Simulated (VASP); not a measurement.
Set up this calculation in VASP 6.6.1, as the native input.

| Quantity | Value |
| --- | --- |
| Task | single point |
| Functional | PBE |
| Potentials or basis | VASP PAW PBE potentials, release 64 (Th, Te) |
| Cutoff | 500 eV |
| k mesh | 6 × 6 × 6 |
| Occupations | gaussian, width 0.05 eV |
| Spin | no spin polarisation |
| Dipole correction | no |
| Further INCAR settings | ALGO = Normal; EDIFF = 1e-06; NBANDS = 19 |

The structure of ThTe2 lies in POSCAR:

```
ThTe2
1.0
    0.0000000000      3.7480237311      3.7480237311
    3.7480237311      0.0000000000      3.7480237311
    3.7480237311      3.7480237311      0.0000000000
Th Te
1 2
Direct
    0.0000000000      0.0000000000      0.0000000000
    0.2500000000      0.2500000000      0.2500000000
    0.7500000000      0.7500000000      0.7500000000
```

The input as run:

INCAR

```
ALGO = Normal
EDIFF = 1E-6
ENCUT = 500
GGA = PE
GGA_COMPAT = F
ISIF = 2
ISMEAR = 0
LASPH = T
LCHARG = T
LELF = T
LMAXMIX = 6
LREAL = F
LVHAR = T
LWAVE = F
NBANDS = 19
NELM = 200
PREC = Accurate
SIGMA = 0.05
```

KPOINTS

```
k-points
0
Gamma
  6 6 6
```

Potentials or basis: VASP PAW PBE potentials, release 64 (Th, Te).

Command:

```console
$ cat potpaw_PBE.64/Th/POTCAR potpaw_PBE.64/Te/POTCAR > POTCAR
$ mpirun -np 1 vasp_std > vasp.out
```

It gave:

| Quantity | Value |
| --- | --- |
| Pressure | 1.1 GPa |
| Band gap on the k mesh | 0.81 eV |

Caveat: spin-orbit coupling is left out, which moves the levels of the heavy elements.

Run time: 25 s on 1 thread of Intel(R) Xeon(R) 6975P-C (Granite Rapids) (shared host), peak memory 0.25 GiB.
